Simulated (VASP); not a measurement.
# CsI (Fm-3m) in VASP: a series of runs

The runs below take CsI through single point, with PBE.

All numbers are computed with VASP 6.6.1; they aren't measurements. Logs are shortened: lines on timing, memory, paths and dates and some standing lists are left out, and cuts for length are marked.

### Step 1. The cell of the first run

The structure is cubic, space group Fm-3m (No. 225). Conventional cell: a = 7.810 Å, b = 7.810 Å, c = 7.810 Å, α = 90.00°, β = 90.00°, γ = 90.00°. Cs (site symmetry m-3m) has 6 I at 3.91 Å within 5.1 Å. I (site symmetry m-3m) has 6 Cs at 3.91 Å within 5.1 Å.

### Step 2. Single point, PBE

Contents of INCAR:

```
SYSTEM = CsI
ALGO = Normal
EDIFF = 1E-6
ENCUT = 500
GGA = PE
GGA_COMPAT = .FALSE.
ISIF = 2
ISMEAR = 0
LASPH = .TRUE.
LCHARG = .FALSE.
LREAL = .FALSE.
LWAVE = .FALSE.
NBANDS = 15
NELM = 120
PREC = Accurate
SIGMA = 0.1
```

Contents of KPOINTS:

```
k-points
0
G
  4 4 4
  0 0 0
```

Contents of POSCAR:

```
CsI
1.0
    0.0000000000      3.9050812520      3.9050812520
    3.9050812520      0.0000000000      3.9050812520
    3.9050812520      3.9050812520      0.0000000000
Cs I
1 1
Direct
    0.0000000000      0.0000000000      0.0000000000
    0.5000000000      0.5000000000      0.5000000000
```

Potentials or basis: VASP PAW PBE potentials, release 64 (Cs_sv, I).

The run is started by

```bash
cat potpaw_PBE.64/Cs_sv/POTCAR potpaw_PBE.64/I/POTCAR > POTCAR
mpirun -np 1 vasp_std > vasp.out
```

OUTCAR:

```text
SYSTEM = CsI
   EDIFF = 1E-6
   ENCUT = 500
   GGA = PE
   ISIF = 2
   ISMEAR = 0
   LASPH = .TRUE.
   LREAL = .FALSE.
   NELM = 120
   PREC = Accurate

 ion  position               nearest neighbor table
   1  0.000  0.000  0.000-
   2  0.500  0.500  0.500-

  LATTYP: Found a face centered cubic cell.
 ALAT       =     7.8101625040

  Lattice vectors:

 A1 = (   0.0000000000,   3.9050812520,   3.9050812520)
 A2 = (   3.9050812520,   0.0000000000,   3.9050812520)
 A3 = (   3.9050812520,   3.9050812520,   0.0000000000)

Analysis of symmetry for initial positions (statically):
=====================================================================
 Subroutine PRICEL returns:
 Original cell was already a primitive cell.

 Routine SETGRP: Setting up the symmetry group for a
 face centered cubic supercell.

 Subroutine GETGRP returns: Found 48 space group operations
 (whereof 48 operations were pure point group operations)
 out of a pool of 48 trial point group operations.

The static configuration has the point symmetry O_h .

Analysis of symmetry for dynamics (positions and initial velocities):
=====================================================================
 Subroutine PRICEL returns:
 Original cell was already a primitive cell.

 Routine SETGRP: Setting up the symmetry group for a
 face centered cubic supercell.

 Subroutine GETGRP returns: Found 48 space group operations
 (whereof 48 operations were pure point group operations)
 out of a pool of 48 trial point group operations.

The dynamic configuration has the point symmetry O_h .

 Subroutine INISYM returns: Found 48 space group operations
 (whereof 48 operations are pure point group operations),
 and found     1 'primitive' translations

----------------------------------------------------------------------------------------

                                     Primitive cell

  volume of cell :     119.1023

  direct lattice vectors                    reciprocal lattice vectors
     0.000000000  3.905081252  3.905081252    -0.128038309  0.128038309  0.128038309
     3.905081252  0.000000000  3.905081252     0.128038309 -0.128038309  0.128038309
     3.905081252  3.905081252  0.000000000     0.128038309  0.128038309 -0.128038309

  length of vectors
     5.522618869  5.522618869  5.522618869     0.221768856  0.221768856  0.221768856

  position of ions in fractional coordinates (direct lattice)
     0.000000000  0.000000000  0.000000000
     0.500000000  0.500000000  0.500000000

  ion indices of the primitive-cell ions
   primitive index   ion index
                 1           1
                 2           2

----------------------------------------------------------------------------------------

 KPOINTS: k-points

Automatic generation of k-mesh.
 Grid dimensions read from file:
 generate k-points for:    4    4    4

 Generating k-lattice:

  Cartesian coordinates                     Fractional coordinates (reciprocal lattice)
    -0.032009577  0.032009577  0.032009577     0.250000000  0.000000000  0.000000000
     0.032009577 -0.032009577  0.032009577     0.000000000  0.250000000  0.000000000
     0.032009577  0.032009577 -0.032009577     0.000000000  0.000000000  0.250000000

  Length of vectors
     0.055442214  0.055442214  0.055442214

  Shift w.r.t. Gamma in fractional coordinates (k-lattice)
     0.000000000  0.000000000  0.000000000

 Subroutine IBZKPT returns following result:
 ===========================================

 Found      8 irreducible k-points:

 Following reciprocal coordinates:
            Coordinates               Weight
  0.000000  0.000000  0.000000      1.000000
  0.250000  0.000000  0.000000      8.000000
  0.500000  0.000000  0.000000      4.000000
  0.250000  0.250000  0.000000      6.000000
  0.500000  0.250000  0.000000     24.000000
 -0.250000  0.250000  0.000000     12.000000
  0.500000  0.500000  0.000000      3.000000
 -0.250000  0.500000  0.250000      6.000000
   k-points           NKPTS =      8   k-points in BZ     NKDIM =      8   number of bands    NBANDS=     15
   number of dos      NEDOS =    301   number of ions     NIONS =      2
   total plane-waves  NPLWV =  64000
   dimension x,y,z NGX =    40 NGY =   40 NGZ =   40
   dimension x,y,z NGXF=    80 NGYF=   80 NGZF=   80
   ions per type =               1   1
   NGX,Y,Z   is equivalent  to a cutoff of  12.04, 12.04, 12.04 a.u.
   NGXF,Y,Z  is equivalent  to a cutoff of  24.08, 24.08, 24.08 a.u.
 SYSTEM =  CsI
   PREC   = accura    normal or accurate (medium, high low for compatibility)
   ISTART =      0    job   : 0-new  1-cont  2-samecut
   ICHARG =      2    charge: 1-file 2-atom 10-const
   ISPIN  =      1    spin polarized calculation?
   LNONCOLLINEAR =      F non collinear calculations
   LSORBIT =      F    spin-orbit coupling
   LASPH  =      T    aspherical Exc in radial PAW
   ENCUT  =  500.0 eV  36.75 Ry    6.06 a.u.  10.07 10.07 10.07*2*pi/ulx,y,z
   NELM   =    120;   NELMIN=  2; NELMDL= -5     # of ELM steps
   EDIFF  = 0.1E-05   stopping-criterion for ELM
   LREAL  =      F    real-space projection
   EDIFFG = 0.1E-04   stopping-criterion for IOM
   NSW    =      0    number of steps for IOM
   IBRION =     -1    ionic relax: 0-MD 1-quasi-New 2-CG
   NFREE  =      0    steps in history (QN), initial steepest desc. (CG)
   ISIF   =      2    stress and relaxation
   ISYM   =      2    0-nonsym 1-usesym 2-fastsym
   POTIM  = 0.5000    time-step for ionic-motion
   TEBEG  =    0.0;   TEEND  =   0.0 temperature during run
   PSTRESS=    0.0 pullay stress
   NELECT =      16.0000    total number of electrons
   NUPDOWN=      -1.0000    fix difference up-down
   EMIN   =  10.00;   EMAX   =-10.00  energy-range for DOS
   EFERMI =   0.00;   METHOD = LEGACY
   ISMEAR =     0;   SIGMA  =   0.10  broadening in eV -4-tet -1-fermi 0-gaus
   EFERMI_NEDOS =   21; number of points for ismear=-14 and -15
   IALGO  =     38    algorithm
   IMIX   =      4    mixing-type and parameters
     AMIX     =   0.40;   BMIX     =  1.00
     AMIX_MAG =   1.60;   BMIX_MAG =  1.00
  volume/ion in A,a.u.               =      59.55       401.87
  Fermi-wavevector in a.u.,A,eV,Ry     =   0.838445  1.584432  9.564767  0.702991
  Thomas-Fermi vector in A             =   1.952501
   LORBIT       =      0    0 simple, 1 ext, 2 COOP (PROOUT), +10 PAW based schemes
   GGA     = PE    functional components
   LHFCALC =     F    Hartree Fock is set to
   AEXX    =    0.0000 exact exchange contribution
   IVDW    =     0    specifies the selected vdW correction
   LEPSILON=     F    determine dielectric tensor
   LRPA    =     F    only Hartree local field effects (RPA)
 non-spin polarized calculation
 Gauss-broadening in eV      SIGMA  =   0.10
  energy-cutoff  :      500.00
  volume of cell :      119.10
 maximum number of plane-waves:      3042
   NGX = 21   NGY = 21   NGZ = 21

 number of electron      15.9999997 magnetization

 Free energy of the ion-electron system (eV)
  ---------------------------------------------------
  ext. energy  EPLUGINS =         0.00000000
  ---------------------------------------------------
  free energy    TOTEN  =        -5.50616968 eV

  energy without entropy =       -5.50616968  energy(sigma->0) =       -5.50616968

 E-fermi :  -0.2480     XC(G=0):  -6.7252

 val. band max:       -0.7529938873   @ k =   0.0000   0.0000   0.0000
 cond. band min:       3.1421857827   @ k =   0.0000   0.0000   0.0000
 fundamental gap:      3.8951796699
 Fermi energy:        -0.2479765911

 k-point     1 :       0.0000    0.0000    0.0000
  band No.  band energies     occupation
      1     -20.7146      2.00000
      2     -10.9407      2.00000
      3      -7.5115      2.00000
      4      -7.5115      2.00000
      5      -7.5115      2.00000
      6      -0.7530      2.00000
      7      -0.7530      2.00000
      8      -0.7530      2.00000
      9       3.1422      0.00000
     10       4.9131      0.00000
     11       4.9131      0.00000
     12       4.9131      0.00000
     13       5.4618      0.00000
     14       5.4618      0.00000
     15       8.0726      0.00000

 k-point     2 :       0.2500    0.0000    0.0000
  band No.  band energies     occupation
      1     -20.7109      2.00000
      2     -10.9601      2.00000
      3      -7.5132      2.00000
      4      -7.5132      2.00000
      5      -7.4906      2.00000
      6      -1.1862      2.00000
      7      -0.9253      2.00000
      8      -0.9253      2.00000
      9       4.1817      0.00000
     10       4.9595      0.00000
     11       5.4758      0.00000
     12       5.4758      0.00000
     13       6.2496      0.00000
     14       6.2496      0.00000
     15       9.0717      0.00000

 k-point     3 :       0.5000    0.0000    0.0000
  band No.  band energies     occupation
      1     -20.7073      2.00000
      2     -10.9793      2.00000
      3      -7.5149      2.00000
      4      -7.5149      2.00000
      5      -7.4699      2.00000
      6      -1.5232      2.00000
      7      -1.0810      2.00000
      8      -1.0810      2.00000
      9       5.1091      0.00000
     10       5.5834      0.00000
     11       6.5922      0.00000
     12       6.5922      0.00000
     13       7.4727      0.00000
     14       7.4727      0.00000
     15       8.0461      0.00000
[... 55 lines left out ...]
 k-point     7 :       0.5000    0.5000    0.0000
  band No.  band energies     occupation
      1     -20.7052      2.00000
      2     -10.9103      2.00000
      3      -7.6691      2.00000
      4      -7.5749      2.00000
      5      -7.5749      2.00000
      6      -1.0479      2.00000
      7      -0.8507      2.00000
      8      -0.8507      2.00000
      9       3.7305      0.00000
     10       5.1133      0.00000
     11       6.2231      0.00000
     12       6.5864      0.00000
     13       7.1232      0.00000
     14       7.5550      0.00000
     15       7.5550      0.00000

 k-point     8 :      -0.2500    0.5000    0.2500
  band No.  band energies     occupation
      1     -20.7051      2.00000
      2     -10.9309      2.00000
      3      -7.6220      2.00000
      4      -7.6220      2.00000
      5      -7.4936      2.00000
      6      -1.1713      2.00000
      7      -0.9744      2.00000
      8      -0.9744      2.00000
      9       4.9522      0.00000
     10       4.9522      0.00000
     11       5.9268      0.00000
     12       6.0375      0.00000
     13       7.5802      0.00000
     14       7.8897      0.00000
     15       8.1957      0.00000

------------------------ aborting loop because EDIFF is reached ----------------------------------------

  FORCE on cell =-STRESS in cart. coord.  units (eV):
  Direction    XX          YY          ZZ          XY          YZ          ZX
  --------------------------------------------------------------------------------------
  -------------------------------------------------------------------------------------
  Total        0.1276113      0.1276113      0.1276113      0.0000000      0.0000000     -0.0000000
  in kB        1.7166407      1.7166407      1.7166407      0.0000000      0.0000000     -0.0000000
  external PRESSURE =       1.7166407 kB  Pullay stress =       0.0000000 kB

 VOLUME and BASIS-vectors are now :
 -----------------------------------------------------------------------------
  energy-cutoff  :      500.00
  volume of cell :      119.10
      direct lattice vectors                 reciprocal lattice vectors
     0.000000000  3.905081252  3.905081252    -0.128038309  0.128038309  0.128038309
     3.905081252  0.000000000  3.905081252     0.128038309 -0.128038309  0.128038309
     3.905081252  3.905081252  0.000000000     0.128038309  0.128038309 -0.128038309

 POSITION                                       TOTAL-FORCE (eV/Angst)
 -----------------------------------------------------------------------------------
      0.00000      0.00000      0.00000        -0.000000      0.000000     -0.000000
      3.90508      3.90508      3.90508         0.000000     -0.000000      0.000000
 -----------------------------------------------------------------------------------
    total drift:                                0.000000     -0.000000     -0.000000

  FREE ENERGIE OF THE ION-ELECTRON SYSTEM (eV)
  ---------------------------------------------------
  free  energy   TOTEN  =        -5.5061696789 eV

  energy  without entropy=       -5.5061696789  energy(sigma->0) =       -5.50616968
```

It took 15 s on 1 thread of Intel Xeon Platinum 8259CL at 2.50GHz (Skylake/Cascade Lake), shared host; peak memory 0.23 GiB.

Results:

| Quantity | Value |
| --- | --- |
| Free energy | -5.5062 eV |
| Pressure | 0.2 GPa |
| Band gap on the k mesh | 3.90 eV |

Caveat: spin-orbit coupling is left out, which moves the levels of the heavy elements.

### Step 3. Single point, PBE (53.31 Å³/atom)

This run uses another cell than the first one, of 53.31 Å³/atom.

Contents of INCAR:

```
  PREC = Accurate
  ENCUT = 500
  EDIFF = 1E-6
  ISMEAR = 0
  SIGMA = 0.02
  LREAL = False
  LASPH = True
  NELM = 120
  ALGO = Normal
  ISIF = 2
  LWAVE = False
  LCHARG = False
  GGA = PE
  NBANDS = 15
  GGA_COMPAT = False
```

Contents of KPOINTS:

```
Automatic mesh
0
Gamma
  6 6 6
```

Contents of POSCAR:

```
CsI
1.0
    0.0000000000      3.7635056329      3.7635056329
    3.7635056329      0.0000000000      3.7635056329
    3.7635056329      3.7635056329      0.0000000000
Cs I
1 1
Direct
    0.0000000000      0.0000000000      0.0000000000
    0.5000000000      0.5000000000      0.5000000000
```

Potentials or basis: VASP PAW PBE potentials, release 64 (Cs_sv, I).

The run is started by

```bash
cat potpaw_PBE.64/Cs_sv/POTCAR potpaw_PBE.64/I/POTCAR > POTCAR
mpirun -np 1 vasp_std > vasp.out
```

It took 23 s on 1 thread of Intel Xeon Platinum 8259CL at 2.50GHz (Skylake/Cascade Lake), shared host; peak memory 0.24 GiB.

Results (log left out):

- Free energy: -5.4462 eV
- Pressure: 1.5 GPa
- Band gap on the k mesh: 4.14 eV

Levels at points of the mesh, in eV from the valence-band top:
```tsv
k point	band 6	band 7	band 8	band 9	band 10	band 11
(0.00, 0.00, 0.00)	0.00	0.00	0.00	4.14	5.64	5.64
(0.50, 0.00, 0.00)	-0.95	-0.44	-0.44	6.07	6.59	7.58
(0.50, 0.50, 0.00)	-0.28	-0.09	-0.09	4.34	6.21	7.12
```

Caveat: spin-orbit coupling is left out, which moves the levels of the heavy elements. A k mesh can miss the band edges.

### Step 4. Single point, PBE (55.12 Å³/atom)

This run uses another cell than the first one, of 55.12 Å³/atom.

Contents of INCAR:

```
ALGO = Normal
EDIFF = 1E-6
ENCUT = 500
GGA = PE
GGA_COMPAT = F
ISIF = 2
ISMEAR = 0
LASPH = T
LCHARG = T
LELF = T
LREAL = F
LVHAR = T
LWAVE = F
NBANDS = 15
NELM = 120
PREC = Accurate
SIGMA = 0.02
```

Contents of KPOINTS:

```
k-points
0
Gamma
  6 6 6
```

Contents of POSCAR:

```
CsI
1.0
    0.0000000000      3.8057957527      3.8057957527
    3.8057957527      0.0000000000      3.8057957527
    3.8057957527      3.8057957527      0.0000000000
Cs I
1 1
Direct
    0.0000000000      0.0000000000      0.0000000000
    0.5000000000      0.5000000000      0.5000000000
```

The run is started by

```bash
cat potpaw_PBE.64/Cs_sv/POTCAR potpaw_PBE.64/I/POTCAR > POTCAR
mpirun -np 1 vasp_std > vasp.out
```

Run time: 26 s. Hardware: 1 thread of Intel Xeon Platinum 8259CL at 2.50GHz (Skylake/Cascade Lake), shared host; peak memory 0.24 GiB.

The run converged. Its results:

```yaml
Free_energy: -5.4748 eV
Pressure: 1.0 GPa
Band_gap_on_the_k_mesh: 4.06 eV
```

Levels at points of the mesh, in eV from the valence-band top:
| k point | band 6 | band 7 | band 8 | band 9 | band 10 | band 11 |
| --- | --- | --- | --- | --- | --- | --- |
| (0.00, 0.00, 0.00) | 0.00 | 0.00 | 0.00 | 4.06 | 5.65 | 5.65 |
| (0.50, 0.00, 0.00) | -0.89 | -0.40 | -0.40 | 6.01 | 6.52 | 7.51 |
| (0.50, 0.50, 0.00) | -0.29 | -0.09 | -0.09 | 4.39 | 6.10 | 7.08 |

Caveat: spin-orbit coupling is left out, which moves the levels of the heavy elements. A k mesh can miss the band edges.

### Step 5. Single point, PBE (56.94 Å³/atom)

This run uses another cell than the first one, of 56.94 Å³/atom.

Contents of INCAR:

```
SYSTEM = CsI
ALGO = Normal
EDIFF = 1E-6
ENCUT = 500
GGA = PE
GGA_COMPAT = .False.
ISIF = 2
ISMEAR = 0
LASPH = .True.
LCHARG = .True.
LELF = .True.
LREAL = .False.
LVHAR = .True.
LWAVE = .False.
NBANDS = 15
NELM = 120
PREC = Accurate
SIGMA = 0.02
```

Contents of KPOINTS:

```
k-points
0
Gamma
  6 6 6
  0 0 0
```

Contents of POSCAR:

```
CsI
1.0
    0.0000000000      3.8471663390      3.8471663390
    3.8471663390      0.0000000000      3.8471663390
    3.8471663390      3.8471663390      0.0000000000
Cs I
1 1
Direct
    0.0000000000      0.0000000000      0.0000000000
    0.5000000000      0.5000000000      0.5000000000
```

The run is started by

```bash
cat potpaw_PBE.64/Cs_sv/POTCAR potpaw_PBE.64/I/POTCAR > POTCAR
mpirun -np 1 vasp_std > vasp.out
```

Run time: 26 s. Hardware: 1 thread of Intel Xeon Platinum 8259CL at 2.50GHz (Skylake/Cascade Lake), shared host; peak memory 0.24 GiB.

The run converged. Its results:

- Free energy: -5.4935 eV
- Pressure: 0.6 GPa
- Band gap on the k mesh: 3.99 eV

Levels at points of the mesh, in eV from the valence-band top:
```tsv
k point	band 5	band 6	band 7	band 8	band 9	band 10	band 11	band 12
(0.00, 0.00, 0.00)	-6.68	0.00	0.00	0.00	3.99	5.66	5.66	5.66
(0.50, 0.00, 0.00)	-6.62	-0.84	-0.37	-0.37	5.95	6.44	7.45	7.45
(0.50, 0.50, 0.00)	-6.76	-0.29	-0.09	-0.09	4.43	6.00	7.04	7.48
```

Caveat: spin-orbit coupling is left out, which moves the levels of the heavy elements. A k mesh can miss the band edges.

### Step 6. Overview

| cell | k mesh | smearing | gap on the mesh (eV) | pressure (GPa) |
| --- | --- | --- | --- | --- |
| a = 5.523 Å, angles 60.0°, 2 atoms | 4 × 4 × 4 | gaussian 0.1 eV | 3.90 | 0.2 |
| a = 5.322 Å, angles 60.0°, 2 atoms | 6 × 6 × 6 | gaussian 0.02 eV | 4.14 | 1.5 |
| a = 5.382 Å, angles 60.0°, 2 atoms | 6 × 6 × 6 | gaussian 0.02 eV | 4.06 | 1.0 |
| a = 5.441 Å, angles 60.0°, 2 atoms | 6 × 6 × 6 | gaussian 0.02 eV | 3.99 | 0.6 |

Alike in all rows: task single point; level PBE; potentials or basis VASP PAW PBE potentials, release 64 (Cs_sv, I); no spin polarisation; cutoff (eV) 500.

Caveats: spin-orbit coupling is left out, which moves the levels of the heavy elements.

Absolute energies hang on the potentials; compare differences alone.
